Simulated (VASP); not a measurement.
Set up this calculation in VASP 6.6.1, as the native input.

```
Task                   : single point
Functional             : PBE
Potentials or basis    : VASP PAW PBE potentials, release 64 (W_sv, O, Zn)
Cutoff                 : 520 eV
k mesh                 : 1 × 2 × 1, shifted
Occupations            : gaussian, width 0.1 eV
Spin                   : no spin polarisation
Dipole correction      : no
Further INCAR settings : LREAL = Auto; ALGO = Normal; EDIFF = 1e-06; NBANDS = 90; ISYM = 0
```

The structure of ZnWO4 lies in POSCAR:

```
ZnWO4
1.0
    5.6355587709      0.1847412079     -0.9786334477
    0.1646501527      6.1493052131     -0.4569233897
   -0.9447756357     -0.4515154386      8.2430461622
W O Zn
3 12 3
Direct
    0.6270320443      0.7243116428      0.8742152347
    0.6273749701      0.4929999847      0.3746969570
    0.3901896254      0.9399721250      0.2368420698
    0.5123200039      0.4600136826      0.5489869096
    0.1417545395      0.9624351514      0.0535890876
    0.2187538167      0.2186781184      0.7796268372
    0.9422528591      0.4204589345      0.4214361771
    0.5246589884      0.2123822715      0.2506613284
    0.3633595459      0.5988616209      0.1763357296
    0.6482278150      0.8669784987      0.0759888433
    0.7316355421      0.8917025046      0.7504065798
    0.2531707421      0.0162270936      0.4027960689
    0.6728373032      0.7919067004      0.3957879785
    0.2950607518      0.6841564630      0.8058620383
    0.8290737177      0.4902570341     -0.0839305869
    0.1893070319      0.4606241355     -0.0563446588
    0.0717283598      0.9672183192      0.8019744730
    0.2367926038      0.2855101008      0.5682910623
```

One way to write it, as run:

INCAR

```
SYSTEM = ZnWO4
ALGO = Normal
EDIFF = 1E-6
ENCUT = 520
GGA = PE
ISIF = 2
ISMEAR = 0
ISYM = 0
LASPH = .True.
LCHARG = .False.
LREAL = Auto
LWAVE = .False.
NBANDS = 90
NELM = 80
PREC = Accurate
SIGMA = 0.1
```

KPOINTS

```
Automatic mesh
0
Gamma
  1 2 1
  0 0.5 0
```

Potentials or basis: VASP PAW PBE potentials, release 64 (W_sv, O, Zn).

Command:

```bash
$ cat potpaw_PBE.64/W_sv/POTCAR potpaw_PBE.64/O/POTCAR potpaw_PBE.64/Zn/POTCAR > POTCAR
$ mpirun -np 1 vasp_std > vasp.out
```

It gave:

| Item | Value |
| --- | --- |
| Pressure | 1.7 GPa |
| Largest force | 0.459 eV/Å |

Caveat: the k points lie up to 1.15 Å⁻¹ apart, too coarse for converged energies, forces and pressures.

It took 44 s on 1 thread of Intel(R) Xeon(R) 6975P-C (Granite Rapids) (shared host), peak memory 0.36 GiB.
